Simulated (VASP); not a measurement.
Input of a VASP 6.6.1 run:

Contents of INCAR:

```
PREC     = Accurate       # precision mode
ENCUT    = 500            # plane-wave cutoff, eV
EDIFF    = 1E-6           # SCF threshold, eV
ISMEAR   = 0              # smearing method
SIGMA    = 0.1            # smearing width, eV
LREAL    = False          # projectors in reciprocal space
LASPH    = True           # aspherical terms in the spheres
NELM     = 200            # most SCF steps
ALGO     = Normal         # electronic algorithm
ISIF     = 2              # what is computed and relaxed
LWAVE    = False          # write WAVECAR
LCHARG   = True           # write CHGCAR
GGA      = PE             # functional
LELF     = True           # ELF
LVHAR    = True         
NBANDS   = 44             # bands
GGA_COMPAT= False        
LMAXMIX  = 6              # l up to which the mixer works
```

The input KPOINTS:

```
regular mesh
0
Gamma
  4 4 2
```

File POSCAR:

```
SmAgTe2
1.0
    4.4793939394      0.0000000000      0.0000000000
   -2.2396969697      1.2930896484      6.9710733871
    0.0000000000     -7.7585378901      0.0000000000
Sm Ag Te
2 2 4
Direct
    0.0000000000      0.0000000000      0.0000000000
    0.5000000000      0.0000000000      0.5000000000
    0.7500000000      0.5000000000      0.2500000000
    0.2500000000      0.5000000000      0.7500000000
    0.3705630819      0.7411261637      0.1235210273
    0.8705630819      0.7411261637      0.6235210273
    0.1294369181      0.2588738363      0.3764789727
    0.6294369181      0.2588738363      0.8764789727
```

Potentials or basis: VASP PAW PBE potentials, release 64 (Sm_3, Ag, Te), 4f in core.

Launch:

```sh
$ cat potpaw_PBE.64/Sm_3/POTCAR potpaw_PBE.64/Ag/POTCAR potpaw_PBE.64/Te/POTCAR > POTCAR
$ mpirun -np 1 vasp_std > vasp.out
```

**Question.** Predict the pressure.

**Answer.** 0.2 GPa.

**Question.** Predict the largest force.

**Answer.** 0.050 eV/Å.

Stress tensor (GPa, compression positive):
```
0.39 0.00 0.00
0.00 0.10 0.01
0.00 0.01 0.15
```

Caveat: spin-orbit coupling is left out, which moves the levels of the heavy elements; the 4f electrons are frozen in the core, so they carry no moment and show no levels. Spin polarisation is off, so any magnetic state and its effect on volume and gap are missing.

Run time: the PBE single point behind this (8 atoms in its input) took 68 s (wall time) on one MPI rank of Intel Xeon 6975P-C (Granite Rapids). The host was shared with other jobs.
